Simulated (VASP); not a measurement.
Here is a VASP 6.6.1 calculation.

File INCAR:

```
PREC     = Accurate       # precision mode
ENCUT    = 520            # plane-wave cutoff, eV
EDIFF    = 1E-6           # SCF threshold, eV
ISMEAR   = 0              # smearing method
SIGMA    = 0.05           # smearing width, eV
LREAL    = False          # projectors in reciprocal space
LASPH    = True           # aspherical terms in the spheres
NELM     = 120            # most SCF steps
ALGO     = Normal         # electronic algorithm
ISIF     = 2              # what is computed and relaxed
LWAVE    = False          # write WAVECAR
LCHARG   = False          # write CHGCAR
LDIPOL   = True         
IDIPOL   = 3            
DIPOL    = 0.5 0.5 0.359
GGA      = PE             # functional
NBANDS   = 43             # bands
GGA_COMPAT= False        
NELMDL   = -8
```

Contents of KPOINTS:

```
Automatic mesh
0
Gamma
  12 12 1
```

Contents of POSCAR:

```
Zr3O5
1.0
    3.6174700872      0.0000000000      0.0000000000
   -1.8087350436      3.1328209929      0.0000000000
    0.0000000000      0.0000000000     25.7640118183
O Zr
5 3
Direct
    1.0000000000      0.0000000000      0.2326716653
    0.3333333333      0.6666666667      0.2920683512
    0.6666666667      0.3333333333      0.3467068374
    1.0000000000      1.0000000000      0.4045718258
    0.3333333333      0.6666666667      0.4640948893
    0.6666666667      0.3333333333      0.2633451416
    0.3333333333      0.6666666667      0.3756506834
    0.0000000000      0.0000000000      0.4922130905
```

Potentials or basis: VASP PAW PBE potentials, release 64 (O, Zr_sv).

Launch:

```console
$ cat potpaw_PBE.64/O/POTCAR potpaw_PBE.64/Zr_sv/POTCAR > POTCAR
$ mpirun -np 1 vasp_std > vasp.out
```

Task: What does it give for the band gap on the k mesh?

Result: 0.31 eV, indirect (least direct gap 0.37 eV).

Task: Predict the largest force.

Result: 1.632 eV/Å.

Forces on the atoms (eV/Å):
```
O    0.000  0.000 -0.015
O    0.000  0.000  0.036
O    0.000  0.000  0.003
O    0.000  0.000  0.404
O    0.000  0.000  1.127
Zr   0.000  0.000 -0.040
Zr   0.000  0.000  0.117
Zr   0.000  0.000 -1.632
```

The PBE single point behind this (8 atoms in its input) took 9 min of wall time on one MPI rank of Intel Xeon 6975P-C. The host was shared with other jobs.
